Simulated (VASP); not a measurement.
Here is a VASP 6.6.1 calculation.

The input INCAR:

```
SYSTEM = CdTe
PREC     = Accurate       ! precision mode
ENCUT    = 450            ! plane-wave cutoff, eV
EDIFF    = 1E-7           ! SCF threshold, eV
ISMEAR   = 0              ! smearing method
SIGMA    = 0.02           ! smearing width, eV
LREAL    = .False.        ! projectors in reciprocal space
LASPH    = .True.         ! aspherical terms in the spheres
NELM     = 120            ! most SCF steps
ALGO     = Normal         ! electronic algorithm
ISIF     = 2              ! what is computed and relaxed
LWAVE    = .False.        ! write WAVECAR
LCHARG   = .False.        ! write CHGCAR
GGA      = PS             ! functional
IBRION   = 2              ! ionic algorithm
NSW      = 60             ! ionic steps
EDIFFG   = -0.002         ! ionic threshold
GGA_COMPAT= .False.      
NELMIN   = 4
```

File KPOINTS:

```
regular mesh
0
Gamma
  6 6 6
  0 0 0
```

File POSCAR:

```
CdTe
1.0
    0.0159954610      3.2617319251      3.2227306374
    3.2617319251      0.0159954610      3.2227306374
    3.2777273861      3.2777273861      0.0000000000
Cd Te
1 1
Direct
    0.0010834704      0.0010834704     -0.0010834704
    0.2489165296      0.2489165296      0.2510834704
```

Potentials or basis: VASP PAW PBE potentials, release 64 (Cd, Te).

Command:

```sh
$ cat potpaw_PBE.64/Cd/POTCAR potpaw_PBE.64/Te/POTCAR > POTCAR
$ mpirun -np 1 vasp_std > vasp.out
```

Estimate the band gap on the k mesh.

0.61 eV.

Predict the energy gained by relaxing.

0.0 meV/atom.

Stress tensor (GPa, compression positive):
```
-0.14 -0.19  0.00
-0.19 -0.14  0.00
 0.00  0.00  0.07
```

Caveat: the cell differs from its parent crystal (strained cell); semilocal functionals underestimate gaps, and a narrow one can read as zero; the PAW data sets were made with another functional, which shifts forces and pressure a little; spin-orbit coupling is left out, which moves the levels of the heavy elements.

The PBEsol relaxation behind this (2 atoms in its input) took 46 s (wall time) on one MPI rank of virtual AMD Turin. The host was shared, so the time is rough.
